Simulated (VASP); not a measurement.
# BaF2 (Fm-3m) in VASP: a series of runs

BaF2 is run at these levels: r2SCAN; tasks: single point.

All numbers are computed with VASP 6.6.1; they aren't measurements. Logs are shortened: lines on timing, memory, paths and dates and some standing lists are left out, and cuts for length are marked.

## 1. The cell of the first run

It takes space group Fm-3m (No. 225, cubic). Conventional cell: a = 5.936 Å, b = 5.936 Å, c = 5.936 Å, α = 90.00°, β = 90.00°, γ = 90.00°. Within 3.4 Å of Ba (site symmetry m-3m) lie 8 F at 2.57 Å. Within 3.4 Å of F (site symmetry -43m) lie 4 Ba at 2.57 Å and 6 F at 2.97 Å.

## 2. Single point, r2SCAN (17.43 Å³/atom)

POSCAR reads:

```
BaF2
1.0
    0.0000000000      2.9681514024      2.9681514024
    2.9681514024      0.0000000000      2.9681514024
    2.9681514024      2.9681514024      0.0000000000
Ba F
1 2
Direct
    0.0000000000      0.0000000000      0.0000000000
    0.2500000000      0.2500000000      0.2500000000
    0.7500000000      0.7500000000      0.7500000000
```

INCAR.step1 reads:

```
ALGO = Normal ; EDIFF = 1E-5
ENCUT = 1490 ; GGA = PE
GGA_COMPAT = False ; ISMEAR = 0
LASPH = True ; LCHARG = False
LREAL = False ; LWAVE = True
NBANDS = 19 ; NELM = 120
PREC = Accurate ; SIGMA = 0.02
```

INCAR.step2 reads:

```
ALGO = Normal ; EDIFF = 1E-6
ENCUT = 1490 ; GGA_COMPAT = False
ISIF = 2 ; ISMEAR = 0
ISTART = 1 ; LASPH = True
LCHARG = False ; LMIXTAU = True
LREAL = False ; LWAVE = False
METAGGA = R2SCAN ; NBANDS = 19
NELM = 120 ; PREC = Accurate
SIGMA = 0.02
```

KPOINTS reads:

```
k-points
0
Gamma
  6 6 6
```

Potentials or basis: VASP PAW PBE potentials, release 64 (Ba_sv, F_h).

Started as:

```
$ cat potpaw_PBE.64/Ba_sv/POTCAR potpaw_PBE.64/F_h/POTCAR > POTCAR
$ cp INCAR.step1 INCAR
$ mpirun -np 1 vasp_std > vasp.out
$ cp INCAR.step2 INCAR
$ mpirun -np 1 vasp_std > vasp.out
```

OUTCAR:

```text
EDIFF = 1E-6
   ENCUT = 1490
   ISIF = 2
   ISMEAR = 0
   ISTART = 1
   LASPH = True
   LREAL = False
   METAGGA = R2SCAN
   NELM = 120
   PREC = Accurate

 ion  position               nearest neighbor table
   1  0.000  0.000  0.000-   3 2.57   3 2.57   3 2.57   2 2.57   3 2.57   2 2.57   2 2.57   2 2.57

   2  0.250  0.250  0.250-   1 2.57   1 2.57   1 2.57   1 2.57
   3  0.750  0.750  0.750-   1 2.57   1 2.57   1 2.57   1 2.57

  LATTYP: Found a face centered cubic cell.
 ALAT       =     5.9363028048

  Lattice vectors:

 A1 = (   0.0000000000,   2.9681514024,   2.9681514024)
 A2 = (   2.9681514024,   0.0000000000,   2.9681514024)
 A3 = (   2.9681514024,   2.9681514024,   0.0000000000)

Analysis of symmetry for initial positions (statically):
=====================================================================
 Subroutine PRICEL returns:
 Original cell was already a primitive cell.

 Routine SETGRP: Setting up the symmetry group for a
 face centered cubic supercell.

 Subroutine GETGRP returns: Found 48 space group operations
 (whereof 48 operations were pure point group operations)
 out of a pool of 48 trial point group operations.

The static configuration has the point symmetry O_h .

Analysis of symmetry for dynamics (positions and initial velocities):
=====================================================================
 Subroutine PRICEL returns:
 Original cell was already a primitive cell.

 Routine SETGRP: Setting up the symmetry group for a
 face centered cubic supercell.

 Subroutine GETGRP returns: Found 48 space group operations
 (whereof 48 operations were pure point group operations)
 out of a pool of 48 trial point group operations.

The dynamic configuration has the point symmetry O_h .

 Subroutine INISYM returns: Found 48 space group operations
 (whereof 48 operations are pure point group operations),
 and found     1 'primitive' translations

----------------------------------------------------------------------------------------

                                     Primitive cell

  volume of cell :      52.2984

  direct lattice vectors                    reciprocal lattice vectors
     0.000000000  2.968151402  2.968151402    -0.168455019  0.168455019  0.168455019
     2.968151402  0.000000000  2.968151402     0.168455019 -0.168455019  0.168455019
     2.968151402  2.968151402  0.000000000     0.168455019  0.168455019 -0.168455019

  length of vectors
     4.197599968  4.197599968  4.197599968     0.291772651  0.291772651  0.291772651

  position of ions in fractional coordinates (direct lattice)
     0.000000000  0.000000000  0.000000000
     0.250000000  0.250000000  0.250000000
     0.750000000  0.750000000  0.750000000

  ion indices of the primitive-cell ions
   primitive index   ion index
                 1           1
                 2           2
                 3           3

----------------------------------------------------------------------------------------

 KPOINTS: k-points

Automatic generation of k-mesh.
 Grid dimensions read from file:
 generate k-points for:    6    6    6

 Generating k-lattice:

  Cartesian coordinates                     Fractional coordinates (reciprocal lattice)
    -0.028075836  0.028075836  0.028075836     0.166666667  0.000000000  0.000000000
     0.028075836 -0.028075836  0.028075836     0.000000000  0.166666667  0.000000000
     0.028075836  0.028075836 -0.028075836     0.000000000  0.000000000  0.166666667

  Length of vectors
     0.048628775  0.048628775  0.048628775

  Shift w.r.t. Gamma in fractional coordinates (k-lattice)
     0.000000000  0.000000000  0.000000000

 Subroutine IBZKPT returns following result:
 ===========================================

 Found     16 irreducible k-points:

 Following reciprocal coordinates:
            Coordinates               Weight
  0.000000  0.000000  0.000000      1.000000
  0.166667  0.000000  0.000000      8.000000
  0.333333  0.000000  0.000000      8.000000
  0.500000  0.000000  0.000000      4.000000
  0.166667  0.166667  0.000000      6.000000
  0.333333  0.166667  0.000000     24.000000
[... 8 lines left out ...]
 -0.333333  0.333333  0.166667     24.000000
 -0.333333  0.500000  0.166667     12.000000
   k-points           NKPTS =     16   k-points in BZ     NKDIM =     16   number of bands    NBANDS=     19
   number of dos      NEDOS =    301   number of ions     NIONS =      3
   total plane-waves  NPLWV = 157464
   dimension x,y,z NGX =    54 NGY =   54 NGZ =   54
   dimension x,y,z NGXF=   108 NGYF=  108 NGZF=  108
   ions per type =               1   2
   NGX,Y,Z   is equivalent  to a cutoff of  21.39, 21.39, 21.39 a.u.
   NGXF,Y,Z  is equivalent  to a cutoff of  42.77, 42.77, 42.77 a.u.
 SYSTEM =  unknown system
   PREC   = accura    normal or accurate (medium, high low for compatibility)
   ISTART =      1    job   : 0-new  1-cont  2-samecut
   ICHARG =      0    charge: 1-file 2-atom 10-const
   ISPIN  =      1    spin polarized calculation?
   LNONCOLLINEAR =      F non collinear calculations
   LSORBIT =      F    spin-orbit coupling
   LASPH  =      T    aspherical Exc in radial PAW
   ENCUT  = 1490.0 eV 109.51 Ry   10.46 a.u.  13.21 13.21 13.21*2*pi/ulx,y,z
   NELM   =    120;   NELMIN=  2; NELMDL=  0     # of ELM steps
   EDIFF  = 0.1E-05   stopping-criterion for ELM
   LREAL  =      F    real-space projection
   EDIFFG = 0.1E-04   stopping-criterion for IOM
   NSW    =      0    number of steps for IOM
   IBRION =     -1    ionic relax: 0-MD 1-quasi-New 2-CG
   NFREE  =      0    steps in history (QN), initial steepest desc. (CG)
   ISIF   =      2    stress and relaxation
   ISYM   =      2    0-nonsym 1-usesym 2-fastsym
   POTIM  = 0.5000    time-step for ionic-motion
   TEBEG  =    0.0;   TEEND  =   0.0 temperature during run
   PSTRESS=    0.0 pullay stress
   NELECT =      24.0000    total number of electrons
   NUPDOWN=      -1.0000    fix difference up-down
   EMIN   =  10.00;   EMAX   =-10.00  energy-range for DOS
   EFERMI =   0.00;   METHOD = LEGACY
   ISMEAR =     0;   SIGMA  =   0.02  broadening in eV -4-tet -1-fermi 0-gaus
   EFERMI_NEDOS =   21; number of points for ismear=-14 and -15
   IALGO  =     38    algorithm
   IMIX   =      4    mixing-type and parameters
     AMIX     =   0.40;   BMIX     =  1.00
     AMIX_MAG =   1.60;   BMIX_MAG =  1.00
  volume/ion in A,a.u.               =      17.43       117.64
  Fermi-wavevector in a.u.,A,eV,Ry     =   1.262746  2.386243 21.694849  1.594526
  Thomas-Fermi vector in A             =   2.396138
   LORBIT       =      0    0 simple, 1 ext, 2 COOP (PROOUT), +10 PAW based schemes
   METAGGA = R2SCAN    functional components
   LHFCALC =     F    Hartree Fock is set to
   AEXX    =    0.0000 exact exchange contribution
   IVDW    =     0    specifies the selected vdW correction
   LEPSILON=     F    determine dielectric tensor
   LRPA    =     F    only Hartree local field effects (RPA)
 non-spin polarized calculation
 Gauss-broadening in eV      SIGMA  =   0.02
  energy-cutoff  :     1490.00
  volume of cell :       52.30
 maximum number of plane-waves:      6863
 NGX is ok and might be reduce to    54

 number of electron      24.0000001 magnetization

 Free energy of the ion-electron system (eV)
  ---------------------------------------------------
  ext. energy  EPLUGINS =         0.00000000
  ---------------------------------------------------
  free energy    TOTEN  =       -44.80647917 eV

  energy without entropy =      -44.80647917  energy(sigma->0) =      -44.80647917

 E-fermi :  -1.5217     XC(G=0):  -9.9130

 val. band max:       -1.6812560197   @ k =  -0.3333   0.1667   0.0000
 cond. band min:       6.2152184930   @ k =   0.0000   0.0000   0.0000
 fundamental gap:      7.8964745127
 Fermi energy:        -1.5217480934

 k-point     1 :       0.0000    0.0000    0.0000
  band No.  band energies     occupation
      1     -25.1953      2.00000
      2     -22.0082      2.00000
      3     -21.4969      2.00000
      4      -9.1634      2.00000
      5      -9.1634      2.00000
      6      -9.1634      2.00000
[... 11 lines left out ...]
     18      11.7123      0.00000
     19      15.4273      0.00000

 k-point     2 :       0.1667    0.0000    0.0000
  band No.  band energies     occupation
      1     -25.0798      2.00000
      2     -22.0458      2.00000
      3     -21.6392      2.00000
      4      -9.2474      2.00000
      5      -9.2372      2.00000
      6      -9.2372      2.00000
[... 11 lines left out ...]
     18      11.7252      0.00000
     19      14.3538      0.00000

 k-point     3 :       0.3333    0.0000    0.0000
  band No.  band energies     occupation
      1     -24.8098      2.00000
      2     -22.1930      2.00000
      3     -21.8911      2.00000
      4      -9.3778      2.00000
      5      -9.3746      2.00000
      6      -9.3746      2.00000
[... 11 lines left out ...]
     18      11.7857      0.00000
     19      13.8173      0.00000

 k-point     4 :       0.5000    0.0000    0.0000
  band No.  band energies     occupation
      1     -24.6451      2.00000
      2     -22.3466      2.00000
      3     -21.9670      2.00000
      4      -9.4389      2.00000
      5      -9.4389      2.00000
      6      -9.4291      2.00000
[... 11 lines left out ...]
     18      11.8407      0.00000
     19      14.7986      0.00000

 k-point     5 :       0.1667    0.1667    0.0000
  band No.  band energies     occupation
      1     -25.0398      2.00000
      2     -22.0521      2.00000
      3     -21.6938      2.00000
      4      -9.3501      2.00000
      5      -9.3501      2.00000
      6      -9.0946      2.00000
[... 11 lines left out ...]
     18      11.8136      0.00000
     19      15.5100      0.00000

 k-point     6 :       0.3333    0.1667    0.0000
  band No.  band energies     occupation
      1     -24.8143      2.00000
      2     -22.1348      2.00000
      3     -21.9436      2.00000
      4      -9.5016      2.00000
      5      -9.5001      2.00000
      6      -9.1314      2.00000
[... 11 lines left out ...]
     18      11.9319      0.00000
     19      14.2925      0.00000

 k-point     7 :       0.5000    0.1667    0.0000
  band No.  band energies     occupation
      1     -24.5933      2.00000
      2     -22.3188      2.00000
      3     -22.0673      2.00000
      4      -9.5458      2.00000
      5      -9.5448      2.00000
      6      -9.2929      2.00000
[... 11 lines left out ...]
     18      12.0452      0.00000
     19      14.6184      0.00000

 k-point     8 :      -0.3333    0.1667    0.0000
  band No.  band energies     occupation
      1     -24.6524      2.00000
      2     -22.2598      2.00000
      3     -22.0462      2.00000
      4      -9.4626      2.00000
      5      -9.4438      2.00000
      6      -9.4210      2.00000
[... 80 lines left out ...]
 k-point    12 :      -0.3333    0.3333    0.0000
  band No.  band energies     occupation
      1     -24.4727      2.00000
      2     -22.3245      2.00000
      3     -22.2244      2.00000
      4      -9.6465      2.00000
      5      -9.6285      2.00000
      6      -9.2381      2.00000
[... 11 lines left out ...]
     18      13.4442      0.00000
     19      15.3177      0.00000

 k-point    13 :       0.5000    0.5000    0.0000
  band No.  band energies     occupation
      1     -24.4069      2.00000
      2     -22.4491      2.00000
      3     -22.1805      2.00000
      4      -9.8317      2.00000
      5      -9.8317      2.00000
      6      -8.8540      2.00000
[... 11 lines left out ...]
     18      13.4637      0.00000
     19      15.2166      0.00000

 k-point    14 :       0.5000    0.3333    0.1667
  band No.  band energies     occupation
      1     -24.5993      2.00000
      2     -22.2016      2.00000
      3     -22.1773      2.00000
      4      -9.6816      2.00000
      5      -9.5272      2.00000
      6      -9.1786      2.00000
[... 11 lines left out ...]
     18      12.6885      0.00000
     19      14.8702      0.00000

 k-point    15 :      -0.3333    0.3333    0.1667
  band No.  band energies     occupation
      1     -24.4727      2.00000
      2     -22.3250      2.00000
      3     -22.2239      2.00000
      4      -9.7669      2.00000
      5      -9.3744      2.00000
      6      -9.3721      2.00000
[... 11 lines left out ...]
     18      13.3836      0.00000
     19      14.8434      0.00000

 k-point    16 :      -0.3333    0.5000    0.1667
  band No.  band energies     occupation
      1     -24.4066      2.00000
      2     -22.3841      2.00000
      3     -22.2499      2.00000
      4      -9.8590      2.00000
      5      -9.5935      2.00000
      6      -9.1052      2.00000
[... 11 lines left out ...]
     18      15.0611      0.00000
     19      15.0936      0.00000

------------------------ aborting loop because EDIFF is reached ----------------------------------------

  FORCE on cell =-STRESS in cart. coord.  units (eV):
  Direction    XX          YY          ZZ          XY          YZ          ZX
  --------------------------------------------------------------------------------------
  -------------------------------------------------------------------------------------
  Total        4.0065673      4.0065673      4.0065673      0.0000000      0.0000000      0.0000000
  in kB      122.7424769    122.7424769    122.7424769      0.0000000      0.0000000      0.0000000
  external PRESSURE =     122.7424769 kB  Pullay stress =       0.0000000 kB

 VOLUME and BASIS-vectors are now :
 -----------------------------------------------------------------------------
  energy-cutoff  :     1490.00
  volume of cell :       52.30
      direct lattice vectors                 reciprocal lattice vectors
     0.000000000  2.968151402  2.968151402    -0.168455019  0.168455019  0.168455019
     2.968151402  0.000000000  2.968151402     0.168455019 -0.168455019  0.168455019
     2.968151402  2.968151402  0.000000000     0.168455019  0.168455019 -0.168455019

 POSITION                                       TOTAL-FORCE (eV/Angst)
 -----------------------------------------------------------------------------------
      0.00000      0.00000      0.00000        -0.000000      0.000000     -0.000000
      1.48408      1.48408      1.48408        -0.000000     -0.000000     -0.000000
      4.45223      4.45223      4.45223         0.000000      0.000000      0.000000
 -----------------------------------------------------------------------------------
    total drift:                                0.000000      0.000000      0.000000

  FREE ENERGIE OF THE ION-ELECTRON SYSTEM (eV)
  ---------------------------------------------------
  free  energy   TOTEN  =       -44.8064791659 eV

  energy  without entropy=      -44.8064791659  energy(sigma->0) =      -44.80647917
```

Run time: 12 min. Hardware: 1 thread of Intel Xeon Platinum 8259CL at 2.50GHz (Skylake/Cascade Lake), shared host; peak memory 0.48 GiB.

What came out:

```yaml
Free_energy: -44.8065 eV
Pressure: 12.3 GPa
Band_gap_on_the_k_mesh: 7.90 eV (least direct gap 8.05 eV)
```

Caveat: the cell stands under pressure; the PAW data sets were made with another functional, which shifts forces and pressure a little; spin-orbit coupling is left out, which moves the levels of the heavy elements. A k mesh can miss the band edges.

## 3. Single point, r2SCAN (18.62 Å³/atom)

This run uses another cell than the first one, of 18.62 Å³/atom.

POSCAR reads:

```
BaF2
1.0
    0.0000000000      3.0341318118      3.0341318118
    3.0341318118      0.0000000000      3.0341318118
    3.0341318118      3.0341318118      0.0000000000
Ba F
1 2
Direct
    0.0000000000      0.0000000000      0.0000000000
    0.2500000000      0.2500000000      0.2500000000
    0.7500000000      0.7500000000      0.7500000000
```

INCAR.step1 reads:

```
PREC = Accurate
ENCUT = 1490
ISMEAR = 0
SIGMA = 0.02
LREAL = F
LASPH = T
NELM = 120
NBANDS = 19
GGA = PE
ALGO = Normal
EDIFF = 1E-5
LWAVE = T
LCHARG = F
GGA_COMPAT = F
```

INCAR.step2 reads:

```
PREC = Accurate
ENCUT = 1490
EDIFF = 1E-6
ISMEAR = 0
SIGMA = 0.02
LREAL = F
LASPH = T
NELM = 120
ALGO = Normal
ISIF = 2
LWAVE = F
LCHARG = F
METAGGA = R2SCAN
LMIXTAU = T
NBANDS = 19
ISTART = 1
GGA_COMPAT = F
```

KPOINTS reads:

```
Automatic mesh
0
Gamma
  6 6 6
```

Potentials or basis: VASP PAW PBE potentials, release 64 (Ba_sv, F_h).

Started as:

```
$ cat potpaw_PBE.64/Ba_sv/POTCAR potpaw_PBE.64/F_h/POTCAR > POTCAR
$ cp INCAR.step1 INCAR
$ mpirun -np 1 vasp_std > vasp.out
$ cp INCAR.step2 INCAR
$ mpirun -np 1 vasp_std > vasp.out
```

Wall time 3.1 min (1 thread of Intel Xeon 6975P-C (Granite Rapids), shared host); peak memory 0.48 GiB.

The run converged. Its results:

| Property | Result |
| --- | --- |
| Free energy | -45.0090 eV |
| Pressure | 5.7 GPa |
| Band gap on the k mesh | 7.63 eV (least direct gap 7.73 eV) |

Levels at points of the mesh, in eV from the valence-band top:
```tsv
k point	band 8	band 9	band 10	band 11	band 12	band 13	band 14	band 15	band 16	band 17
(0.00, 0.00, 0.00)	-1.67	-1.67	-0.10	-0.10	-0.10	7.63	10.17	10.17	12.83	12.83
(0.50, 0.00, 0.00)	-1.23	-0.71	-0.33	-0.14	-0.14	10.14	10.14	10.37	10.38	13.00
(0.50, 0.50, 0.00)	-0.43	-0.43	-0.25	-0.25	-0.19	7.82	10.21	11.81	13.41	13.41
```

Caveat: the cell stands under pressure; the PAW data sets were made with another functional, which shifts forces and pressure a little; spin-orbit coupling is left out, which moves the levels of the heavy elements. A k mesh can miss the band edges.
